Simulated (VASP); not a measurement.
HfGe, 2 atoms in the cell. Symmetry: Pm-3m, No. 221, cubic system. The conventional cell has a = 3.501 Å, b = 3.501 Å, c = 3.501 Å, α = 90.00°, β = 90.00°, γ = 90.00°. Hf (site symmetry m-3m) has 8 Ge at 3.03 Å and 6 Hf at 3.50 Å within 4.0 Å. Ge (site symmetry m-3m) has 8 Hf at 3.03 Å and 6 Ge at 3.50 Å within 4.0 Å. 

- Program: VASP 6.6.1
- Task: relaxation of cell and atoms
- Functional: PBE-based screened hybrid with 25 % exact exchange
- Potentials or basis: VASP PAW PBE potentials, release 64 (Hf_pv, Ge_d)
- Cutoff: 620 eV
- k mesh: 4 × 4 × 4
- Occupations: fermi-dirac, width 0.05 eV
- Spin: no spin polarisation
- Dipole correction: no
- Grid for exact exchange (PRECFOCK): Normal
- Share of exact exchange: 0.25
- Second try: timeout
- Further INCAR settings: ALGO = Normal; EDIFF = 1e-07; IBRION = 2; EDIFFG = -0.01; NSW = 60; ISIF = 3
- Screening parameter: 0.3 1/Å

Potentials or basis: VASP PAW PBE potentials, release 64 (Hf_pv, Ge_d).

The run is started by

```bash
$ cat potpaw_PBE.64/Hf_pv/POTCAR potpaw_PBE.64/Ge_d/POTCAR > POTCAR
$ cp INCAR.step1 INCAR
$ mpirun -np 8 vasp_std > vasp.out
$ cp INCAR.step2 INCAR
$ mpirun -np 8 vasp_std > vasp.out
```

Hardware: 8 MPI ranks on Intel(R) Xeon(R) Platinum 8375C CPU @ 2.90GHz (Ice Lake), with other jobs on the host.

Question: Estimate the wall time of this run.

Answer: Run time: 21 min on 8 MPI ranks on Intel(R) Xeon(R) Platinum 8375C CPU @ 2.90GHz (Ice Lake), on a shared host, peak memory 0.27 GiB a rank. Counts: k points 10, ion steps 4.
